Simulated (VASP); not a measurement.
# ZrTeSe in VASP: single point with PBE

Aim: the single point of ZrTeSe with PBE.

All numbers are computed with VASP 6.6.1; they aren't measurements. Logs are shortened: lines on timing, memory, paths and dates and some standing lists are left out, and cuts for length are marked.

**1. The cell of the first run**

The cell holds a slab with vacuum, 3 atoms: a = 3.922 Å, b = 3.922 Å, c = 31.086 Å, α = 90.00°, β = 90.00°, γ = 120.00°.

**2. Single point, PBE**

Contents of INCAR:

```
ALGO     = Normal         # electronic algorithm
DIPOL    = 0.5 0.5 0.290
EDIFF    = 1E-6           # SCF threshold, eV
ENCUT    = 520            # plane-wave cutoff, eV
GGA      = PE             # functional
IDIPOL   = 3            
ISIF     = 2              # what is computed and relaxed
ISMEAR   = -1             # smearing method
LASPH    = T              # aspherical terms in the spheres
LCHARG   = T              # write CHGCAR
LDIPOL   = T            
LELF     = T              # ELF
LREAL    = F              # projectors in reciprocal space
LVACPOTAV= T            
LVHAR    = T            
LWAVE    = F              # write WAVECAR
NBANDS   = 19             # bands
NELM     = 100            # most SCF steps
PREC     = Accurate       # precision mode
SIGMA    = 0.02           # smearing width, eV
```

Contents of KPOINTS:

```
k-points
0
Gamma
  6 6 1
```

Contents of POSCAR:

```
ZrTeSe
1.0
    3.9220391721      0.0000000000      0.0000000000
   -1.9610195861      3.3965855577      0.0000000000
    0.0000000000      0.0000000000     31.0863133048
Zr Se Te
1 1 1
Direct
    0.0000000000      0.0000000000      0.2937718991
    0.3333333333      0.6666666667      0.3404669892
    0.6666666667      0.3333333333      0.2343105513
```

Potentials or basis: VASP PAW PBE potentials, release 64 (Zr_sv, Se, Te).

The run is started by

```sh
$ cat potpaw_PBE.64/Zr_sv/POTCAR potpaw_PBE.64/Se/POTCAR potpaw_PBE.64/Te/POTCAR > POTCAR
$ mpirun -np 1 vasp_std > vasp.out
```

OUTCAR:

```text
EDIFF = 1E-6
   ENCUT = 520
   GGA = PE
   ISIF = 2
   ISMEAR = -1
   LASPH = T
   LREAL = F
   NELM = 100
   PREC = Accurate

 ion  position               nearest neighbor table
   1  0.000  0.000  0.294-   2 2.69   2 2.69   2 2.69   3 2.92   3 2.92   3 2.92
   2  0.333  0.667  0.340-   1 2.69   1 2.69   1 2.69
   3  0.667  0.333  0.234-   1 2.92   1 2.92   1 2.92

  LATTYP: Found a hexagonal cell.
 ALAT       =     3.9220391721
 C/A-ratio  =     7.9260588538

  Lattice vectors:

 A1 = (   3.9220391721,   0.0000000000,   0.0000000000)
 A2 = (  -1.9610195861,   3.3965855577,   0.0000000000)
 A3 = (   0.0000000000,   0.0000000000,  31.0863133048)

Analysis of symmetry for initial positions (statically):
=====================================================================
 Subroutine PRICEL returns:
 Original cell was already a primitive cell.

 Routine SETGRP: Setting up the symmetry group for a
 hexagonal supercell.

 Subroutine GETGRP returns: Found  6 space group operations
 (whereof  6 operations were pure point group operations)
 out of a pool of 24 trial point group operations.

The static configuration has the point symmetry C_3v.

Analysis of symmetry for dynamics (positions and initial velocities):
=====================================================================
 Subroutine PRICEL returns:
 Original cell was already a primitive cell.

 Routine SETGRP: Setting up the symmetry group for a
 hexagonal supercell.

 Subroutine GETGRP returns: Found  6 space group operations
 (whereof  6 operations were pure point group operations)
 out of a pool of 24 trial point group operations.

The dynamic configuration has the point symmetry C_3v.

 Subroutine INISYM returns: Found  6 space group operations
 (whereof  6 operations are pure point group operations),
 and found     1 'primitive' translations

----------------------------------------------------------------------------------------

                                     Primitive cell

  volume of cell :     414.1176

  direct lattice vectors                    reciprocal lattice vectors
     3.922039172  0.000000000  0.000000000     0.254969407  0.147206655  0.000000000
    -1.961019586  3.396585558  0.000000000     0.000000000  0.294413311  0.000000000
     0.000000000  0.000000000 31.086313305     0.000000000  0.000000000  0.032168498

  length of vectors
     3.922039172  3.922039172 31.086313305     0.294413311  0.294413311  0.032168498

  position of ions in fractional coordinates (direct lattice)
     0.000000000  0.000000000  0.293771899
     0.333333333  0.666666667  0.340466989
     0.666666667  0.333333333  0.234310551

  ion indices of the primitive-cell ions
   primitive index   ion index
                 1           1
                 2           2
                 3           3

----------------------------------------------------------------------------------------

 KPOINTS: k-points

Automatic generation of k-mesh.
 Grid dimensions read from file:
 generate k-points for:    6    6    1

 Generating k-lattice:

  Cartesian coordinates                     Fractional coordinates (reciprocal lattice)
     0.042494901  0.024534443  0.000000000     0.166666667  0.000000000  0.000000000
     0.000000000  0.049068885  0.000000000     0.000000000  0.166666667  0.000000000
     0.000000000  0.000000000  0.032168498     0.000000000  0.000000000  1.000000000

  Length of vectors
     0.049068885  0.049068885  0.032168498

  Shift w.r.t. Gamma in fractional coordinates (k-lattice)
     0.000000000  0.000000000  0.000000000

 Subroutine IBZKPT returns following result:
 ===========================================

 Found      7 irreducible k-points:

 Following reciprocal coordinates:
            Coordinates               Weight
  0.000000  0.000000  0.000000      1.000000
  0.166667  0.000000  0.000000      6.000000
  0.333333  0.000000  0.000000      6.000000
  0.500000  0.000000  0.000000      3.000000
  0.166667  0.166667  0.000000      6.000000
  0.333333  0.166667  0.000000     12.000000
  0.333333  0.333333  0.000000      2.000000
   k-points           NKPTS =      7   k-points in BZ     NKDIM =      7   number of bands    NBANDS=     19
   number of dos      NEDOS =    301   number of ions     NIONS =      3
   total plane-waves  NPLWV = 216000
   dimension x,y,z NGX =    30 NGY =   30 NGZ =  240
   dimension x,y,z NGXF=    60 NGYF=   60 NGZF=  480
   ions per type =               1   1   1
   NGX,Y,Z   is equivalent  to a cutoff of  12.72, 12.72, 12.83 a.u.
   NGXF,Y,Z  is equivalent  to a cutoff of  25.43, 25.43, 25.67 a.u.
 SYSTEM =  unknown system
   PREC   = accura    normal or accurate (medium, high low for compatibility)
   ISTART =      0    job   : 0-new  1-cont  2-samecut
   ICHARG =      2    charge: 1-file 2-atom 10-const
   ISPIN  =      1    spin polarized calculation?
   LNONCOLLINEAR =      F non collinear calculations
   LSORBIT =      F    spin-orbit coupling
   LASPH  =      T    aspherical Exc in radial PAW
   ENCUT  =  520.0 eV  38.22 Ry    6.18 a.u.   7.29  7.29 57.80*2*pi/ulx,y,z
   NELM   =    100;   NELMIN=  2; NELMDL= -5     # of ELM steps
   EDIFF  = 0.1E-05   stopping-criterion for ELM
   LREAL  =      F    real-space projection
   EDIFFG = 0.1E-04   stopping-criterion for IOM
   NSW    =      0    number of steps for IOM
   IBRION =     -1    ionic relax: 0-MD 1-quasi-New 2-CG
   NFREE  =      0    steps in history (QN), initial steepest desc. (CG)
   ISIF   =      2    stress and relaxation
   ISYM   =      2    0-nonsym 1-usesym 2-fastsym
   POTIM  = 0.5000    time-step for ionic-motion
   TEBEG  =    0.0;   TEEND  =   0.0 temperature during run
   PSTRESS=    0.0 pullay stress
   NELECT =      24.0000    total number of electrons
   NUPDOWN=      -1.0000    fix difference up-down
   EMIN   =  10.00;   EMAX   =-10.00  energy-range for DOS
   EFERMI =   0.00;   METHOD = LEGACY
   ISMEAR =    -1;   SIGMA  =   0.02  broadening in eV -4-tet -1-fermi 0-gaus
   EFERMI_NEDOS =   21; number of points for ismear=-14 and -15
   IALGO  =     38    algorithm
   IMIX   =      4    mixing-type and parameters
     AMIX     =   0.40;   BMIX     =  1.00
     AMIX_MAG =   1.60;   BMIX_MAG =  1.00
  volume/ion in A,a.u.               =     138.04       931.53
  Fermi-wavevector in a.u.,A,eV,Ry     =   0.633535  1.197208  5.460926  0.401367
  Thomas-Fermi vector in A             =   1.697224
   LORBIT       =      0    0 simple, 1 ext, 2 COOP (PROOUT), +10 PAW based schemes
   GGA     = PE    functional components
   LHFCALC =     F    Hartree Fock is set to
   AEXX    =    0.0000 exact exchange contribution
   IVDW    =     0    specifies the selected vdW correction
   LEPSILON=     F    determine dielectric tensor
   LRPA    =     F    only Hartree local field effects (RPA)
 non-spin polarized calculation
  energy-cutoff  :      520.00
  volume of cell :      414.12
 maximum number of plane-waves:     11221
 NGX is ok and might be reduce to    30
   NGX = 15   NGY = 15   NGZ =115

 dipolmoment           0.000000      0.000000     -0.004268 electrons x Angstroem

 number of electron      23.9999999 magnetization

 dipolmoment           0.000000      0.000000      0.000555 electrons x Angstroem

 Free energy of the ion-electron system (eV)
  ---------------------------------------------------
  ext. energy  EPLUGINS =         0.00000000
  ---------------------------------------------------
  free energy    TOTEN  =       -18.49333538 eV

  energy without entropy =      -18.48958574  energy(sigma->0) =      -18.49146056

 E-fermi :  -2.6901     XC(G=0):  -2.2999

 val. band max:       -3.4474767414   @ k =   0.1667   0.0000   0.0000
 cond. band min:      -2.6864267279   @ k =   0.5000   0.0000   0.0000
 fundamental gap:      0.7610500135
 Fermi energy:        -2.6901024285

 k-point     1 :       0.0000    0.0000    0.0000
  band No.  band energies     occupation
      1     -52.6277      2.00000
      2     -30.6462      2.00000
      3     -30.5916      2.00000
      4     -30.5916      2.00000
      5     -15.9233      2.00000
      6     -13.9092      2.00000
      7      -7.0698      2.00000
      8      -5.6884      2.00000
      9      -5.6884      2.00000
     10      -4.2974      2.00000
     11      -2.6745      0.62924
     12      -2.6745      0.62924
     13      -2.1850      0.00000
     14      -2.1850      0.00000
     15      -1.5697      0.00000
     16       0.9679      0.00000
     17       1.1607      0.00000
     18       1.1607      0.00000
     19       1.7914      0.00000

 k-point     2 :       0.1667    0.0000    0.0000
  band No.  band energies     occupation
      1     -52.6258      2.00000
      2     -30.6396      2.00000
      3     -30.6231      2.00000
      4     -30.5986      2.00000
      5     -15.7861      2.00000
      6     -13.7708      2.00000
      7      -6.7782      2.00000
      8      -6.2040      2.00000
      9      -5.6082      2.00000
     10      -4.4552      2.00000
     11      -3.8599      2.00000
     12      -3.4475      2.00000
     13      -2.1735      0.00000
     14      -1.3752      0.00000
     15      -1.0927      0.00000
     16       0.2081      0.00000
     17       0.9656      0.00000
     18       1.8078      0.00000
     19       2.2216      0.00000

 k-point     3 :       0.3333    0.0000    0.0000
  band No.  band energies     occupation
      1     -52.6220      2.00000
      2     -30.6883      2.00000
      3     -30.6232      2.00000
      4     -30.6126      2.00000
      5     -15.5302      2.00000
      6     -13.3964      2.00000
      7      -6.9462      2.00000
      8      -6.2830      2.00000
      9      -5.7532      2.00000
     10      -5.5701      2.00000
     11      -4.2452      2.00000
     12      -3.8768      2.00000
     13      -2.5582      0.00274
     14      -0.9537      0.00000
     15      -0.7643      0.00000
     16       0.7682      0.00000
     17       1.0701      0.00000
     18       2.2341      0.00000
     19       2.9651      0.00000

 k-point     4 :       0.5000    0.0000    0.0000
  band No.  band energies     occupation
      1     -52.6201      2.00000
      2     -30.7196      2.00000
      3     -30.6196      2.00000
      4     -30.6158      2.00000
      5     -15.4150      2.00000
      6     -13.1339      2.00000
      7      -7.5464      2.00000
      8      -6.3403      2.00000
      9      -5.6217      2.00000
     10      -5.5822      2.00000
     11      -4.5944      2.00000
     12      -3.9126      2.00000
     13      -2.6864      0.90837
     14      -0.8667      0.00000
     15      -0.5911      0.00000
     16       1.2182      0.00000
     17       1.3051      0.00000
     18       2.0201      0.00000
     19       2.2072      0.00000

 k-point     5 :       0.1667    0.1667    0.0000
  band No.  band energies     occupation
      1     -52.6230      2.00000
      2     -30.6662      2.00000
      3     -30.6278      2.00000
      4     -30.6147      2.00000
      5     -15.5905      2.00000
      6     -13.5085      2.00000
      7      -6.6085      2.00000
      8      -6.3121      2.00000
      9      -5.8186      2.00000
     10      -5.3448      2.00000
     11      -4.4386      2.00000
     12      -3.9184      2.00000
     13      -1.9637      0.00000
     14      -1.3961      0.00000
     15      -0.6551      0.00000
     16       0.2691      0.00000
     17       0.7438      0.00000
     18       2.6231      0.00000
     19       2.9006      0.00000

 k-point     6 :       0.3333    0.1667    0.0000
  band No.  band energies     occupation
      1     -52.6201      2.00000
      2     -30.7030      2.00000
      3     -30.6366      2.00000
      4     -30.6158      2.00000
      5     -15.4113      2.00000
      6     -13.1512      2.00000
      7      -7.1367      2.00000
      8      -6.4334      2.00000
      9      -5.7637      2.00000
     10      -5.4663      2.00000
     11      -4.8929      2.00000
     12      -4.5303      2.00000
     13      -1.9778      0.00000
     14      -1.0291      0.00000
     15      -0.7158      0.00000
     16       0.4546      0.00000
     17       1.3884      0.00000
     18       2.7001      0.00000
     19       3.2938      0.00000

 k-point     7 :       0.3333    0.3333    0.0000
  band No.  band energies     occupation
      1     -52.6192      2.00000
      2     -30.6851      2.00000
      3     -30.6737      2.00000
      4     -30.6124      2.00000
      5     -15.3524      2.00000
      6     -13.0187      2.00000
      7      -6.7002      2.00000
      8      -6.5994      2.00000
      9      -6.3659      2.00000
     10      -5.2360      2.00000
     11      -5.1967      2.00000
     12      -4.9605      2.00000
     13      -1.5045      0.00000
     14      -1.1327      0.00000
     15      -0.8948      0.00000
     16       0.5024      0.00000
     17       1.2268      0.00000
     18       3.0284      0.00000
     19       3.9965      0.00000

------------------------ aborting loop because EDIFF is reached ----------------------------------------

  FORCE on cell =-STRESS in cart. coord.  units (eV):
  Direction    XX          YY          ZZ          XY          YZ          ZX
  --------------------------------------------------------------------------------------
  -------------------------------------------------------------------------------------
  Total       -0.1798539     -0.1798539      0.6907844      0.0000000      0.0000000     -0.0000000
  in kB       -0.6958356     -0.6958356      2.6725721      0.0000000      0.0000000     -0.0000000
  external PRESSURE =       0.4269670 kB  Pullay stress =       0.0000000 kB

 VOLUME and BASIS-vectors are now :
 -----------------------------------------------------------------------------
  energy-cutoff  :      520.00
  volume of cell :      414.12
      direct lattice vectors                 reciprocal lattice vectors
     3.922039172  0.000000000  0.000000000     0.254969407  0.147206655  0.000000000
    -1.961019586  3.396585558  0.000000000     0.000000000  0.294413311  0.000000000
     0.000000000  0.000000000 31.086313305     0.000000000  0.000000000  0.032168498

 POSITION                                       TOTAL-FORCE (eV/Angst)
 -----------------------------------------------------------------------------------
      0.00000      0.00000      9.13229        -0.000000      0.000000      0.109966
     -0.00000      2.26439     10.58386        -0.000000      0.000000      0.151790
      1.96102      1.13220      7.28385         0.000000     -0.000000     -0.261756
 -----------------------------------------------------------------------------------
    total drift:                                0.000000     -0.000000     -0.000312

  FREE ENERGIE OF THE ION-ELECTRON SYSTEM (eV)
  ---------------------------------------------------
  free  energy   TOTEN  =       -18.4933353763 eV

  energy  without entropy=      -18.4895857449  energy(sigma->0) =      -18.49146056

 vacuum level on the upper side and lower side of the slab         2.167         2.159
```

Run time: 2.9 min. Hardware: 1 thread of Intel Xeon 8259CL, shared host; peak memory 0.54 GiB.

What came out:

```
Free energy            : -18.4933 eV
Largest force          : 0.262 eV/Å
Band gap on the k mesh : zero (bands 12 and 13 overlap by 0.01 eV)
```

Forces on the atoms (eV/Å):
```
Zr   0.000  0.000  0.110
Se   0.000  0.000  0.152
Te   0.000  0.000 -0.262
```

Caveat: spin-orbit coupling is left out, which moves the levels of the heavy elements.
